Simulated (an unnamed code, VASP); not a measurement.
Two plane-wave programs on Se

Contents of INCAR:

```
PREC     = Accurate       # precision mode
ENCUT    = 520            # plane-wave cutoff, eV
EDIFF    = 1E-6           # SCF threshold, eV
ISMEAR   = 0              # smearing method
SIGMA    = 0.15           # smearing width, eV
LREAL    = False          # projectors in reciprocal space
LASPH    = True           # aspherical terms in the spheres
NELM     = 60             # most SCF steps
ALGO     = Normal         # electronic algorithm
ISIF     = 2              # what is computed and relaxed
LWAVE    = False          # write WAVECAR
LCHARG   = True           # write CHGCAR
GGA      = PS             # functional
LELF     = True           # ELF
LVHAR    = True         
NBANDS   = 9              # bands
```

File KPOINTS:

```
regular mesh
0
Gamma
  20 20 20
```

The input POSCAR:

```
Se
1.0
   -1.7886210456      1.7886210456      1.6182761842
    1.7886210456     -1.7886210456      1.6182761842
    1.7886210456      1.7886210456     -1.6182761842
Se
1
Direct
    0.0000000000      0.0000000000      0.0000000000
```

Input for the unnamed code:

```yaml
crystal:
  lattice:
    - [-1.7886210456, 1.7886210456, 1.6182761842]
    - [1.7886210456, -1.7886210456, 1.6182761842]
    - [1.7886210456, 1.7886210456, -1.6182761842]
  atoms:
    - { symbol: Se, position: [0.0, 0.0, 0.0] }
basis:
  ecutwfc: 420
kpoints:
  mp_grid: { grid: [20, 20, 20] }
hamiltonian:
  xc: pbesol
scf:
  occupations: { method: gaussian, width: 0.15 }
output:
  forces: true
  stress: true
  eigenvalues: true
```

Change from the starting cell: strain +0.050 along x and y, -0.050 along z, atoms carried along.

Alike in both runs: task single point; functional PBEsol; k mesh 20 × 20 × 20; occupations gaussian, width 0.15 eV; no spin polarisation.

```csv
,VASP,unnamed code
version,VASP 6.6.1,unnamed code
potentials or method,"VASP PAW PBE potentials, release 64 (Se)","scalar-relativistic, plane waves, PAW"
plane-wave cutoff (eV),520,420
valence electrons in the cell,6,16
```

|  | VASP | unnamed code | unnamed code less VASP |
| --- | --- | --- | --- |
| gap on the k mesh at the Fermi level (eV) | none | none | - |
| pressure (GPa) | -5.0 | -5.0 | -0.04 |
| traceless stress, the component that is largest in VASP (GPa) | 3.87 | 3.88 | 0.000 |

VASP's potentials were made for PBE, not for PBEsol. A gap of «none» marks a metal or a gap that the smearing closes. The functional is the same, so the differences come from potentials, cutoffs and numerics. VASP's potentials hold 6 valence electrons a cell and the unnamed code's 16, so a difference there can come from the potentials and not from the codes.

Time and hardware:

|  | unnamed code | VASP |
| --- | --- | --- |
| wall time | 9.3 s | not given |
| run on | 1 thread | 1 core |
| processor | not recorded | Intel Xeon 6975P-C (Granite Rapids) |
| launch command | `dft run input.yaml --threads 1 --pin off --max-ram 1228MiB --backend cpu --events-out ev --progress --plain --runs-dir out` | `mpirun -np 1 vasp_std > vasp.out` |

Each time is that of a single run on a shared host, so it is rough. A run may also have computed things that aren't shown. The unnamed code was a development build. These times show the scale of the cost.
